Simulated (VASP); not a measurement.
# TaN in VASP: single point with PBEsol

Aim: the single point of TaN with PBEsol.

Program: VASP 6.6.1. These are calculated values, not measurements. Logs are shortened: lines on timing, memory, paths and dates and some standing lists are left out, and cuts for length are marked.

## 1. The cell of the first run

The cell holds a slab with vacuum, 12 atoms: a = 2.896 Å, b = 5.179 Å, c = 24.475 Å, α = 90.00°, β = 90.00°, γ = 90.00°.

## 2. Single point, PBEsol

INCAR reads:

```
SYSTEM = TaN
  PREC = Accurate
  ENCUT = 520
  EDIFF = 1E-6
  ISMEAR = 0
  SIGMA = 0.1
  LREAL = .False.
  LASPH = .True.
  NELM = 60
  ALGO = Normal
  ISIF = 2
  LWAVE = .False.
  LCHARG = .False.
  LDIPOL = .True.
  IDIPOL = 3
  DIPOL = 0.5 0.5 0.499
  GGA = PS
  NBANDS = 60
```

KPOINTS reads:

```
regular mesh
0
Gamma
  10 6 1
  0 0 0
```

POSCAR reads:

```
TaN
1.0
    2.8959972706      0.0000000000      0.0000000000
    0.0000000000      5.1789208721      0.0000000000
    0.0000000000      0.0000000000     24.4751283991
Ta N
6 6
Direct
    0.0000000000      0.5000000000      0.3472913343
    0.5000000000      0.0000000000      0.4083748006
    0.5000000000      0.5000000000      0.4694582669
    0.0000000000     -0.0072961030      0.5314964344
    0.5000000000      0.4977030718      0.5904501052
    0.5000000000      0.0186588583      0.6453151030
    0.0000000000      0.8933709415      0.3472913343
    0.0000000000      0.3033145292      0.4193767162
    0.0000000000      0.8033145292      0.4584563512
    0.0000000000      0.3866038616      0.5299444559
    0.0000000000      0.7926688852      0.6058395546
    0.0000000000      0.2977423586      0.6400635504
```

Potentials or basis: VASP PAW PBE potentials, release 64 (Ta_pv, N).

Run with:

```sh
cat potpaw_PBE.64/Ta_pv/POTCAR potpaw_PBE.64/N/POTCAR > POTCAR
mpirun -np 1 vasp_std > vasp.out
```

OUTCAR:

```text
SYSTEM = TaN
   PREC = Accurate
   ENCUT = 520
   EDIFF = 1E-6
   ISMEAR = 0
   LREAL = .False.
   LASPH = .True.
   NELM = 60
   ISIF = 2
   GGA = PS

 ion  position               nearest neighbor table
   1  0.000  0.500  0.347-   7 2.04   8 2.04   2 3.32   2 3.32   2 3.32   2 3.32   3 3.32   3 3.32

   2  0.500  0.000  0.408-   8 2.15   8 2.15   9 2.15   9 2.15   7 2.15   7 2.15   3 2.99   3 2.99
                             1 3.32   1 3.32   1 3.32   1 3.32   4 3.34   4 3.34
   3  0.500  0.500  0.469-  10 2.15  10 2.15   9 2.15   9 2.15   8 2.15   8 2.15   5 2.96   2 2.99
                             2 2.99   4 3.30   4 3.30   1 3.32   1 3.32   4 3.36   4 3.36
   4  0.000  0.993  0.531-   9 2.04  10 2.04  11 2.09   6 3.14   6 3.14   5 3.28   5 3.28   3 3.30
                             3 3.30   5 3.32   5 3.32   2 3.34   2 3.34   3 3.36   3 3.36
   5  0.500  0.498  0.590-  11 2.14  11 2.14  10 2.15  10 2.15  12 2.15  12 2.15   6 2.82   3 2.96
                             6 3.01   4 3.28   4 3.28   4 3.32   4 3.32
   6  0.500  0.019  0.645-  12 2.05  12 2.05  11 2.10  11 2.10   5 2.82   5 3.01   4 3.14   4 3.14

   7  0.000  0.893  0.347-   1 2.04   2 2.15   2 2.15
   8  0.000  0.303  0.419-   1 2.04   2 2.15   2 2.15   3 2.15   3 2.15
   9  0.000  0.803  0.458-   4 2.04   2 2.15   2 2.15   3 2.15   3 2.15
  10  0.000  0.387  0.530-   4 2.04   5 2.15   5 2.15   3 2.15   3 2.15
  11  0.000  0.793  0.606-   4 2.09   6 2.10   6 2.10   5 2.14   5 2.14
  12  0.000  0.298  0.640-   6 2.05   6 2.05   5 2.15   5 2.15

  LATTYP: Found a simple orthorhombic cell.
 ALAT       =     2.8959972706
 B/A-ratio  =     1.7883030915
 C/A-ratio  =     8.4513644566

  Lattice vectors:

 A1 = (   2.8959972706,   0.0000000000,   0.0000000000)
 A2 = (   0.0000000000,   5.1789208721,   0.0000000000)
 A3 = (   0.0000000000,   0.0000000000,  24.4751283991)

Analysis of symmetry for initial positions (statically):
=====================================================================
 Subroutine PRICEL returns:
 Original cell was already a primitive cell.

 Routine SETGRP: Setting up the symmetry group for a
 simple orthorhombic supercell.

 Subroutine GETGRP returns: Found  2 space group operations
 (whereof  2 operations were pure point group operations)
 out of a pool of  8 trial point group operations.

The static configuration has the point symmetry C_1h.

Analysis of symmetry for dynamics (positions and initial velocities):
=====================================================================
 Subroutine PRICEL returns:
 Original cell was already a primitive cell.

[... 148 lines left out ...]
  Fermi-wavevector in a.u.,A,eV,Ry     =   1.046914  1.978381 14.912386  1.096029
  Thomas-Fermi vector in A             =   2.181772
   LORBIT       =      0    0 simple, 1 ext, 2 COOP (PROOUT), +10 PAW based schemes
   GGA     = PS    functional components
   LHFCALC =     F    Hartree Fock is set to
   AEXX    =    0.0000 exact exchange contribution
   IVDW    =     0    specifies the selected vdW correction
   LEPSILON=     F    determine dielectric tensor
   LRPA    =     F    only Hartree local field effects (RPA)
 non-spin polarized calculation
 Gauss-broadening in eV      SIGMA  =   0.10
  energy-cutoff  :      520.00
  volume of cell :      367.08
 maximum number of plane-waves:      9945
 NGX is ok and might be reduce to    24

 dipolmoment           0.000000      0.000000     -0.000804 electrons x Angstroem

 number of electron      96.0000000 magnetization

 dipolmoment           0.000000      0.000000      0.020570 electrons x Angstroem

 Free energy of the ion-electron system (eV)
  ---------------------------------------------------
  ext. energy  EPLUGINS =         0.00000000
  ---------------------------------------------------
  free energy    TOTEN  =      -136.35610222 eV

  energy without entropy =     -136.33208934  energy(sigma->0) =     -136.34409578

 E-fermi :   0.2047     XC(G=0):  -5.7119

 val. band max:        0.1993335641   @ k =   0.2000   0.1667   0.0000
 cond. band min:       0.2456202255   @ k =   0.2000   0.5000   0.0000
 fundamental gap:      0.0462866614
 Fermi energy:         0.2046512111

 k-point     1 :       0.0000    0.0000    0.0000
  band No.  band energies     occupation
      1     -35.7263      2.00000
      2     -35.6073      2.00000
      3     -35.5328      2.00000
      4     -35.2722      2.00000
      5     -35.2318      2.00000
      6     -35.0943      2.00000
[... 1501 lines left out ...]
     59       3.9839      0.00000
     60       4.1110      0.00000

------------------------ aborting loop because EDIFF is reached ----------------------------------------

 vacuum level on the upper side and lower side of the slab       (xc-potential included)        -0.072        -0.300

  FORCE on cell =-STRESS in cart. coord.  units (eV):
  Direction    XX          YY          ZZ          XY          YZ          ZX
  --------------------------------------------------------------------------------------
  -------------------------------------------------------------------------------------
  Total       -2.2600868     -6.0697932     -1.8660746      0.0000000     -0.4887642      0.0000000
  in kB       -9.8644595    -26.4924472     -8.1447390      0.0000000     -2.1332786      0.0000000
  external PRESSURE =     -14.8338819 kB  Pullay stress =       0.0000000 kB

 VOLUME and BASIS-vectors are now :
 -----------------------------------------------------------------------------
  energy-cutoff  :      520.00
  volume of cell :      367.08
      direct lattice vectors                 reciprocal lattice vectors
     2.895997271  0.000000000  0.000000000     0.345304193  0.000000000  0.000000000
     0.000000000  5.178920872  0.000000000     0.000000000  0.193090419  0.000000000
     0.000000000  0.000000000 24.475128399     0.000000000  0.000000000  0.040857804

 POSITION                                       TOTAL-FORCE (eV/Angst)
 -----------------------------------------------------------------------------------
      0.00000      2.58946      8.50000         0.000000      1.957478      0.475188
      1.44800      0.00000      9.99503         0.000000     -1.296510     -2.044019
      1.44800      2.58946     11.49005         0.000000      0.203901     -0.113497
      0.00000      5.14113     13.00844         0.000000     -0.012514      0.007368
      1.44800      2.57756     14.45134         0.000000      0.008890      0.005338
      1.44800      0.09663     15.79417         0.000000     -0.025848      0.050608
      0.00000      4.62670      8.50000         0.000000     -1.383854      1.382735
      0.00000      1.57084     10.26430         0.000000      0.610727     -0.425942
      0.00000      4.16030     11.22078         0.000000     -0.091048      0.624260
      0.00000      2.00219     12.97046         0.000000      0.004802     -0.001359
      0.00000      4.10517     14.82800         0.000000     -0.009395      0.005552
      0.00000      1.54198     15.66564         0.000000      0.033372      0.033768
 -----------------------------------------------------------------------------------
    total drift:                                0.000000      0.000320     -0.000060

  FREE ENERGIE OF THE ION-ELECTRON SYSTEM (eV)
  ---------------------------------------------------
  free  energy   TOTEN  =      -136.3561022223 eV

  energy  without entropy=     -136.3320893395  energy(sigma->0) =     -136.34409578

 vacuum level on the upper side and lower side of the slab         4.415         4.183
```

OSZICAR:

```text
N       E                     dE             d eps       ncg     rms          rms(c)
DAV:   1     0.878049368887E+03    0.87805E+03   -0.52241E+04  3512   0.143E+03
DAV:   2    -0.782028675868E+02   -0.95625E+03   -0.92996E+03  3476   0.390E+02
DAV:   3    -0.154023850076E+03   -0.75821E+02   -0.74485E+02  3464   0.102E+02
[... 25 lines left out ...]
DAV:  29    -0.136356090965E+03   -0.92971E-05   -0.90885E-07  2248   0.370E-03    0.578E-04
DAV:  30    -0.136356096246E+03   -0.52809E-05   -0.49702E-07  2064   0.213E-03    0.605E-04
DAV:  31    -0.136356099438E+03   -0.31923E-05   -0.13440E-07  1896   0.118E-03    0.551E-04
DAV:  32    -0.136356101461E+03   -0.20228E-05   -0.10119E-07  1904   0.852E-04    0.381E-04
DAV:  33    -0.136356102222E+03   -0.76154E-06   -0.48322E-08  1816   0.766E-04
   1 F= -.13635610E+03 E0= -.13634410E+03  d E =-.240129E-01
```

Run time: 25 min. Hardware: 1 thread of Intel Xeon Platinum 8259CL at 2.50GHz (Skylake/Cascade Lake), shared host; peak memory 0.7 GiB.

What came out:

```yaml
Free_energy: -136.3561 eV
Largest_force: 2.421 eV/Å
Band_gap_on_the_k_mesh: zero (bands 48 and 49 overlap by 0.69 eV)
```

Forces on the atoms (eV/Å):
```
Ta   0.000  1.957  0.475
Ta   0.000 -1.297 -2.044
Ta   0.000  0.204 -0.113
Ta   0.000 -0.013  0.007
Ta   0.000  0.009  0.005
Ta   0.000 -0.026  0.051
N    0.000 -1.384  1.383
N    0.000  0.611 -0.426
N    0.000 -0.091  0.624
N    0.000  0.005 -0.001
N    0.000 -0.009  0.006
N    0.000  0.033  0.034
```

Levels at points of the mesh, in eV from the Fermi level:
| k point | band 45 | band 46 | band 47 | band 48 | band 49 | band 50 | band 51 | band 52 |
| --- | --- | --- | --- | --- | --- | --- | --- | --- |
| (0.00, 0.00, 0.00) | -2.05 | -1.74 | -1.19 | -0.58 | -0.11 | 0.17 | 0.40 | 0.95 |
| (0.50, 0.00, 0.00) | -1.90 | -1.31 | -0.24 | 0.55 | 0.74 | 1.01 | 1.21 | 1.84 |
| (0.00, 0.50, 0.00) | -2.02 | -1.94 | -1.86 | -0.92 | 0.23 | 0.46 | 1.26 | 1.76 |
| (0.50, 0.50, 0.00) | -1.78 | -1.26 | -0.35 | 0.38 | 0.69 | 0.70 | 1.61 | 1.63 |

Caveat: the PAW data sets were made with another functional, which shifts forces and pressure a little; spin-orbit coupling is left out, which moves the levels of the heavy elements.

The gap in the log of VASP goes by the Fermi energy; the results here count the filled bands.